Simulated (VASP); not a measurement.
# ZrB2 (P6/mmm) in VASP: further runs, part 2 of 2

VASP 6.6.1.

### Step 3. Relaxation of cell and atoms, r2SCAN

Input file POSCAR:

```
ZrB2
1.0
    3.1675246616      0.0000000000      0.0000000000
   -1.5837623308      2.7431568240      0.0000000000
    0.0000000000      0.0000000000      3.5523880600
Zr B
1 2
Direct
    0.0000000000      0.0000000000      0.0000000000
    0.3333333300      0.6666666700      0.5000000000
    0.6666666700      0.3333333300      0.5000000000
```

Input file INCAR.step1:

```
PREC = Accurate
ENCUT = 600
ISMEAR = 0
SIGMA = 0.1
LREAL = F
LASPH = T
NELM = 100
GGA = PE
ALGO = Normal
EDIFF = 1E-4
LWAVE = T
LCHARG = F
```

Input file INCAR.step2:

```
PREC = Accurate
ENCUT = 600
EDIFF = 1E-6
ISMEAR = 0
SIGMA = 0.1
LREAL = F
LASPH = T
NELM = 100
ALGO = Normal
ISIF = 3
LWAVE = F
LCHARG = F
METAGGA = R2SCAN
LMIXTAU = T
IBRION = 2
NSW = 100
EDIFFG = -0.01
ISTART = 1
```

Input file KPOINTS:

```
regular mesh
0
Gamma
  15 15 12
```

Potentials or basis: VASP PAW PBE potentials, release 64 (Zr_sv, B).

Command:

```sh
> cat potpaw_PBE.64/Zr_sv/POTCAR potpaw_PBE.64/B/POTCAR > POTCAR
> cp INCAR.step1 INCAR
> mpirun -np 1 vasp_std > vasp.out
> cp INCAR.step2 INCAR
> mpirun -np 1 vasp_std > vasp.out
```

OUTCAR:

```text
PREC = Accurate
   ENCUT = 600
   EDIFF = 1E-6
   ISMEAR = 0
   LREAL = F
   LASPH = T
   NELM = 100
   ISIF = 3
   METAGGA = R2SCAN
   IBRION = 2
   NSW = 100
   EDIFFG = -0.01
   ISTART = 1

 ion  position               nearest neighbor table
   1  0.000  0.000  0.000-   2 2.55   3 2.55   2 2.55   3 2.55   2 2.55   2 2.55   3 2.55   3 2.55
                             3 2.55   3 2.55   2 2.55   2 2.55
   2  0.333  0.667  0.500-   3 1.83   3 1.83   3 1.83   1 2.55   1 2.55   1 2.55   1 2.55   1 2.55
                             1 2.55
   3  0.667  0.333  0.500-   2 1.83   2 1.83   2 1.83   1 2.55   1 2.55   1 2.55   1 2.55   1 2.55
                             1 2.55

  LATTYP: Found a hexagonal cell.
 ALAT       =     3.1675246616
 C/A-ratio  =     1.1215028893

  Lattice vectors:

 A1 = (   3.1675246616,   0.0000000000,   0.0000000000)
 A2 = (  -1.5837623308,   2.7431568240,   0.0000000000)
 A3 = (   0.0000000000,   0.0000000000,   3.5523880600)

Analysis of symmetry for initial positions (statically):
=====================================================================
 Subroutine PRICEL returns:
 Original cell was already a primitive cell.

 Routine SETGRP: Setting up the symmetry group for a
 hexagonal supercell.

 Subroutine GETGRP returns: Found 24 space group operations
 (whereof 24 operations were pure point group operations)
 out of a pool of 24 trial point group operations.

The static configuration has the point symmetry D_6h.

Analysis of symmetry for dynamics (positions and initial velocities):
=====================================================================
 Subroutine PRICEL returns:
 Original cell was already a primitive cell.

 Routine SETGRP: Setting up the symmetry group for a
 hexagonal supercell.

 Subroutine GETGRP returns: Found 24 space group operations
 (whereof 24 operations were pure point group operations)
 out of a pool of 24 trial point group operations.

The dynamic configuration has the point symmetry D_6h.

 Subroutine INISYM returns: Found 24 space group operations
 (whereof 24 operations are pure point group operations),
 and found     1 'primitive' translations

----------------------------------------------------------------------------------------

                                     Primitive cell

  volume of cell :      30.8668

  direct lattice vectors                    reciprocal lattice vectors
     3.167524662  0.000000000  0.000000000     0.315703935  0.182271752  0.000000000
    -1.583762331  2.743156824  0.000000000     0.000000000  0.364543504  0.000000000
     0.000000000  0.000000000  3.552388060     0.000000000  0.000000000  0.281500777

  length of vectors
     3.167524662  3.167524662  3.552388060     0.364543504  0.364543504  0.281500777

  position of ions in fractional coordinates (direct lattice)
     0.000000000  0.000000000  0.000000000
     0.333333330  0.666666670  0.500000000
     0.666666670  0.333333330  0.500000000

  ion indices of the primitive-cell ions
   primitive index   ion index
                 1           1
                 2           2
                 3           3

----------------------------------------------------------------------------------------

 KPOINTS: regular mesh
[... 48 lines left out ...]
  0.400000  0.200000  0.000000      6.000000
 [... further k-points ...]
   k-points           NKPTS =    189   k-points in BZ     NKDIM =    189   number of bands    NBANDS=     13
   number of dos      NEDOS =    301   number of ions     NIONS =      3
   total plane-waves  NPLWV =  21952
   dimension x,y,z NGX =    28 NGY =   28 NGZ =   28
   dimension x,y,z NGXF=    56 NGYF=   56 NGZF=   56
   ions per type =               1   2
   NGX,Y,Z   is equivalent  to a cutoff of  14.70, 14.70, 13.10 a.u.
   NGXF,Y,Z  is equivalent  to a cutoff of  29.39, 29.39, 26.21 a.u.
 SYSTEM =  unknown system
   PREC   = accura    normal or accurate (medium, high low for compatibility)
   ISTART =      1    job   : 0-new  1-cont  2-samecut
   ICHARG =      0    charge: 1-file 2-atom 10-const
   ISPIN  =      1    spin polarized calculation?
   LNONCOLLINEAR =      F non collinear calculations
   LSORBIT =      F    spin-orbit coupling
   LASPH  =      T    aspherical Exc in radial PAW
   ENCUT  =  600.0 eV  44.10 Ry    6.64 a.u.   6.33  6.33  7.10*2*pi/ulx,y,z
   NELM   =    100;   NELMIN=  2; NELMDL=  0     # of ELM steps
   EDIFF  = 0.1E-05   stopping-criterion for ELM
   LREAL  =      F    real-space projection
   EDIFFG = -.1E-01   stopping-criterion for IOM
   NSW    =    100    number of steps for IOM
   IBRION =      2    ionic relax: 0-MD 1-quasi-New 2-CG
   NFREE  =      1    steps in history (QN), initial steepest desc. (CG)
   ISIF   =      3    stress and relaxation
   ISYM   =      2    0-nonsym 1-usesym 2-fastsym
   POTIM  = 0.5000    time-step for ionic-motion
   TEBEG  =    0.0;   TEEND  =   0.0 temperature during run
   PSTRESS=    0.0 pullay stress
   NELECT =      18.0000    total number of electrons
   NUPDOWN=      -1.0000    fix difference up-down
   EMIN   =  10.00;   EMAX   =-10.00  energy-range for DOS
   EFERMI =   0.00;   METHOD = LEGACY
   ISMEAR =     0;   SIGMA  =   0.10  broadening in eV -4-tet -1-fermi 0-gaus
   EFERMI_NEDOS =   21; number of points for ismear=-14 and -15
   IALGO  =     38    algorithm
   IMIX   =      4    mixing-type and parameters
     AMIX     =   0.40;   BMIX     =  1.00
     AMIX_MAG =   1.60;   BMIX_MAG =  1.00
  volume/ion in A,a.u.               =      10.29        69.43
  Fermi-wavevector in a.u.,A,eV,Ry     =   1.367735  2.584645 25.452408  1.870699
  Thomas-Fermi vector in A             =   2.493761
   LORBIT       =      0    0 simple, 1 ext, 2 COOP (PROOUT), +10 PAW based schemes
   METAGGA = R2SCAN    functional components
   LHFCALC =     F    Hartree Fock is set to
   AEXX    =    0.0000 exact exchange contribution
   IVDW    =     0    specifies the selected vdW correction
   LEPSILON=     F    determine dielectric tensor
   LRPA    =     F    only Hartree local field effects (RPA)
 conjugate gradient relaxation of ions
 non-spin polarized calculation
 Gauss-broadening in eV      SIGMA  =   0.10
  energy-cutoff  :      600.00
  volume of cell :       30.87
 maximum number of plane-waves:      1058
 NGX is ok and might be reduce to    28
   NGX = 13   NGY = 13   NGZ = 15

 number of electron      18.0000000 magnetization

 Free energy of the ion-electron system (eV)
  ---------------------------------------------------
  ext. energy  EPLUGINS =         0.00000000
  ---------------------------------------------------
  free energy    TOTEN  =       -40.63868123 eV

  energy without entropy =      -40.63769803  energy(sigma->0) =      -40.63818963

 E-fermi :  10.6001     XC(G=0): -13.3528

 val. band max:       10.5977254181   @ k =   0.0667   0.0667   0.4167
 cond. band min:      10.6480388775   @ k =   0.1333   0.1333   0.2500
 fundamental gap:      0.0503134593
 Fermi energy:        10.6001073870

 k-point     1 :       0.0000    0.0000    0.0000
  band No.  band energies     occupation
      1     -39.8295      2.00000
      2     -17.3265      2.00000
      3     -16.7443      2.00000
      4     -16.7443      2.00000
      5      -3.0276      2.00000
      6       7.8670      2.00000
      7       7.8670      2.00000
      8       7.9164      2.00000
      9       7.9379      2.00000
     10      14.1983      0.00000
     11      14.1983      0.00000
     12      14.9636      0.00000
     13      14.9636      0.00000
[... 354 lines left out ...]
  band No.  band energies     occupation
      1     -39.6942      2.00000
      2     -17.6150      2.00000
      3     -17.1910      2.00000
      4     -17.1252      2.00000
      5       1.6568      2.00000
      6       1.7000      2.00000
      7       4.7275      2.00000
      8       6.9909      2.00000
      9       9.5033      2.00000
     10      10.3565      1.99943
     11      13.4265      0.00000
     12      14.9872      0.00000
     13      17.2649      0.00000

 [... further k-points ...]
[... 5 lines left out ...]
  --------------------------------------------------------------------------------------
  -------------------------------------------------------------------------------------
  Total       -0.0026384     -0.0026384     -0.0076205      0.0000000     -0.0000000      0.0000000
  in kB       -0.1369481     -0.1369481     -0.3955518      0.0000000     -0.0000000      0.0000000
  external PRESSURE =      -0.2231493 kB  Pullay stress =       0.0000000 kB

 VOLUME and BASIS-vectors are now :
 -----------------------------------------------------------------------------
  energy-cutoff  :      600.00
  volume of cell :       30.87
      direct lattice vectors                 reciprocal lattice vectors
     3.167524662  0.000000000  0.000000000     0.315703935  0.182271752  0.000000000
    -1.583762331  2.743156824  0.000000000     0.000000000  0.364543504  0.000000000
     0.000000000  0.000000000  3.552388060     0.000000000  0.000000000  0.281500777

 POSITION                                       TOTAL-FORCE (eV/Angst)
 -----------------------------------------------------------------------------------
      0.00000      0.00000      0.00000        -0.000000      0.000000     -0.000000
     -0.00000      1.82877      1.77619        -0.000000      0.000000     -0.000000
      1.58376      0.91439      1.77619         0.000000     -0.000000      0.000000
 -----------------------------------------------------------------------------------
    total drift:                               -0.000000     -0.000000     -0.000000

  FREE ENERGIE OF THE ION-ELECTRON SYSTEM (eV)
  ---------------------------------------------------
  free  energy   TOTEN  =       -40.6386812259 eV

  energy  without entropy=      -40.6376980272  energy(sigma->0) =      -40.63818963

 reached required accuracy - stopping structural energy minimisation
```

Wall time 3.3 min (1 thread of Intel Xeon Platinum 8488C (Sapphire Rapids), shared host); peak memory 0.24 GiB.

Results:

```yaml
Free_energy: -40.6387 eV
Pressure_after_relaxing: 0.0 GPa
Band_gap_on_the_k_mesh: zero (band 9 reaches 11.47 eV, above the bottom of band 10 at 10.35 eV)
```

Final structure:
```xyz
3
Lattice="3.1675 0.0000 0.0000 -1.5838 2.7432 0.0000 0.0000 0.0000 3.5524" Properties=species:S:1:pos:R:3 pbc="T T T"
Zr    0.0000    0.0000    0.0000
B     0.0000    1.8288    1.7762
B     1.5838    0.9144    1.7762
```

Caveat: the relaxation stopped at its first step, so nothing moved; the PAW data sets were made with another functional, which shifts forces and pressure a little.

### Step 4. Single point, r2SCAN

POSCAR is that of step 3.

Input file INCAR.step1:

```
SYSTEM = ZrB2
  ALGO = Normal
  EDIFF = 1E-4
  ENCUT = 520
  GGA = PE
  ISMEAR = 0
  LASPH = .True.
  LCHARG = .False.
  LREAL = .False.
  LWAVE = .True.
  NBANDS = 16
  NELM = 100
  PREC = Accurate
  SIGMA = 0.1
```

Input file INCAR.step2:

```
SYSTEM = ZrB2
  ALGO = Normal
  EDIFF = 1E-7
  ENCUT = 520
  ISIF = 2
  ISMEAR = 0
  ISTART = 1
  LASPH = .True.
  LCHARG = .False.
  LMIXTAU = .True.
  LREAL = .False.
  LWAVE = .False.
  METAGGA = R2SCAN
  NBANDS = 16
  NELM = 100
  PREC = Accurate
  SIGMA = 0.1
```

Input file KPOINTS:

```
k-points
0
Gamma
  6 6 6
  0 0 0
```

Potentials or basis: VASP PAW PBE potentials, release 64 (Zr_sv, B).

Command:

```sh
> cat potpaw_PBE.64/Zr_sv/POTCAR potpaw_PBE.64/B/POTCAR > POTCAR
> cp INCAR.step1 INCAR
> mpirun -np 1 vasp_std > vasp.out
> cp INCAR.step2 INCAR
> mpirun -np 1 vasp_std > vasp.out
```

OUTCAR:

```text
SYSTEM = ZrB2
   EDIFF = 1E-7
   ENCUT = 520
   ISIF = 2
   ISMEAR = 0
   ISTART = 1
   LASPH = .True.
   LREAL = .False.
   METAGGA = R2SCAN
   NELM = 100
   PREC = Accurate

 ion  position               nearest neighbor table
   1  0.000  0.000  0.000-   2 2.55   3 2.55   2 2.55   3 2.55   2 2.55   2 2.55   3 2.55   3 2.55
                             3 2.55   3 2.55   2 2.55   2 2.55
   2  0.333  0.667  0.500-   3 1.83   3 1.83   3 1.83   1 2.55   1 2.55   1 2.55   1 2.55   1 2.55
                             1 2.55
   3  0.667  0.333  0.500-   2 1.83   2 1.83   2 1.83   1 2.55   1 2.55   1 2.55   1 2.55   1 2.55
                             1 2.55

  LATTYP: Found a hexagonal cell.
 ALAT       =     3.1675246616
 C/A-ratio  =     1.1215028893

  Lattice vectors:

 A1 = (   3.1675246616,   0.0000000000,   0.0000000000)
 A2 = (  -1.5837623308,   2.7431568240,   0.0000000000)
 A3 = (   0.0000000000,   0.0000000000,   3.5523880600)

Analysis of symmetry for initial positions (statically):
=====================================================================
 Subroutine PRICEL returns:
 Original cell was already a primitive cell.

 Routine SETGRP: Setting up the symmetry group for a
 hexagonal supercell.

 Subroutine GETGRP returns: Found 24 space group operations
 (whereof 24 operations were pure point group operations)
 out of a pool of 24 trial point group operations.

The static configuration has the point symmetry D_6h.

Analysis of symmetry for dynamics (positions and initial velocities):
=====================================================================
 Subroutine PRICEL returns:
 Original cell was already a primitive cell.

 Routine SETGRP: Setting up the symmetry group for a
 hexagonal supercell.

 Subroutine GETGRP returns: Found 24 space group operations
 (whereof 24 operations were pure point group operations)
 out of a pool of 24 trial point group operations.
[... 116 lines left out ...]
   EMIN   =  10.00;   EMAX   =-10.00  energy-range for DOS
   EFERMI =   0.00;   METHOD = LEGACY
   ISMEAR =     0;   SIGMA  =   0.10  broadening in eV -4-tet -1-fermi 0-gaus
   EFERMI_NEDOS =   21; number of points for ismear=-14 and -15
   IALGO  =     38    algorithm
   IMIX   =      4    mixing-type and parameters
     AMIX     =   0.40;   BMIX     =  1.00
     AMIX_MAG =   1.60;   BMIX_MAG =  1.00
  volume/ion in A,a.u.               =      10.29        69.43
  Fermi-wavevector in a.u.,A,eV,Ry     =   1.367735  2.584645 25.452408  1.870699
  Thomas-Fermi vector in A             =   2.493761
   LORBIT       =      0    0 simple, 1 ext, 2 COOP (PROOUT), +10 PAW based schemes
   METAGGA = R2SCAN    functional components
   LHFCALC =     F    Hartree Fock is set to
   AEXX    =    0.0000 exact exchange contribution
   IVDW    =     0    specifies the selected vdW correction
   LEPSILON=     F    determine dielectric tensor
   LRPA    =     F    only Hartree local field effects (RPA)
 non-spin polarized calculation
 Gauss-broadening in eV      SIGMA  =   0.10
  energy-cutoff  :      520.00
  volume of cell :       30.87
 maximum number of plane-waves:       852
 NGX is ok and might be reduce to    24
   NGX = 11   NGY = 11   NGZ = 13

 number of electron      18.0000000 magnetization

 Free energy of the ion-electron system (eV)
  ---------------------------------------------------
  ext. energy  EPLUGINS =         0.00000000
  ---------------------------------------------------
  free energy    TOTEN  =       -40.58274601 eV

  energy without entropy =      -40.57810662  energy(sigma->0) =      -40.58042632

 E-fermi :  10.2030     XC(G=0): -13.3528

 val. band max:       10.0926055121   @ k =   0.1667   0.1667   0.1667
 cond. band min:      10.2648067259   @ k =   0.3333   0.1667   0.0000
 fundamental gap:      0.1722012139
 Fermi energy:        10.2030278623

 k-point     1 :       0.0000    0.0000    0.0000
  band No.  band energies     occupation
      1     -39.8234      2.00000
      2     -17.3360      2.00000
      3     -16.7305      2.00000
      4     -16.7305      2.00000
      5      -3.0320      2.00000
      6       7.8673      2.00000
[... 433 lines left out ...]
      3     -17.4257      2.00000
      4     -16.8624      2.00000
      5      -0.4352      2.00000
      6       4.2642      2.00000
[... 8 lines left out ...]
     15      19.4696      0.00000
     16      22.9169      0.00000

 [... further k-points ...]
[... 5 lines left out ...]
  --------------------------------------------------------------------------------------
  -------------------------------------------------------------------------------------
  Total        0.1505478      0.1505478     -0.1648636      0.0000000     -0.0000000     -0.0000000
  in kB        7.8143684      7.8143684     -8.5574513      0.0000000     -0.0000000     -0.0000000
  external PRESSURE =       2.3570951 kB  Pullay stress =       0.0000000 kB

 VOLUME and BASIS-vectors are now :
 -----------------------------------------------------------------------------
  energy-cutoff  :      520.00
  volume of cell :       30.87
      direct lattice vectors                 reciprocal lattice vectors
     3.167524662  0.000000000  0.000000000     0.315703935  0.182271752  0.000000000
    -1.583762331  2.743156824  0.000000000     0.000000000  0.364543504  0.000000000
     0.000000000  0.000000000  3.552388060     0.000000000  0.000000000  0.281500777

 POSITION                                       TOTAL-FORCE (eV/Angst)
 -----------------------------------------------------------------------------------
      0.00000      0.00000      0.00000         0.000000      0.000000      0.000000
     -0.00000      1.82877      1.77619         0.000000     -0.000000      0.000000
      1.58376      0.91439      1.77619        -0.000000      0.000000     -0.000000
 -----------------------------------------------------------------------------------
    total drift:                               -0.000000     -0.000000     -0.000000

  FREE ENERGIE OF THE ION-ELECTRON SYSTEM (eV)
  ---------------------------------------------------
  free  energy   TOTEN  =       -40.5827460103 eV

  energy  without entropy=      -40.5781066230  energy(sigma->0) =      -40.58042632
```

Run time: 39 s. Hardware: 1 thread of Intel Xeon Platinum 8488C (Sapphire Rapids), shared host; peak memory 0.15 GiB.

What came out:

- Free energy: -40.5827 eV
- Pressure: 0.2 GPa
- Band gap on the k mesh: zero (band 9 reaches 11.46 eV, above the bottom of band 10 at 10.26 eV)

Stress tensor (GPa, compression positive):
```
 0.78  0.00  0.00
 0.00  0.78  0.00
 0.00  0.00 -0.86
```

Caveat: the k points lie up to 0.38 Å⁻¹ apart; the PAW data sets were made with another functional, which shifts forces and pressure a little.

### Step 5. Overview

```tsv
task	cell	k mesh	cutoff (eV)	gap on the mesh (eV)	pressure (GPa)
single point	a = 3.167, b = 3.167, c = 3.552 Å, angles 90.0, 90.0, 120.0°, 3 atoms	15 × 15 × 12	520	none	0.1
relaxation of cell and atoms	relaxed from a = 3.168, b = 3.168, c = 3.552 Å, angles 90.0, 90.0, 120.0°, 3 atoms	15 × 15 × 12	600	none	0.0
single point	a = 3.168, b = 3.168, c = 3.552 Å, angles 90.0, 90.0, 120.0°, 3 atoms	6 × 6 × 6	520	none	0.2
```

Alike in all rows: level r2SCAN; potentials or basis VASP PAW PBE potentials, release 64 (Zr_sv, B); no spin polarisation; smearing gaussian 0.1 eV.

Caveats: some runs use coarse meshes; the PAW data sets were made with another functional, which shifts forces and pressure a little; the relaxation stopped at its first step, so nothing moved (some runs).

Total energies depend on the potentials used, so only differences within one code and one set of settings carry meaning.
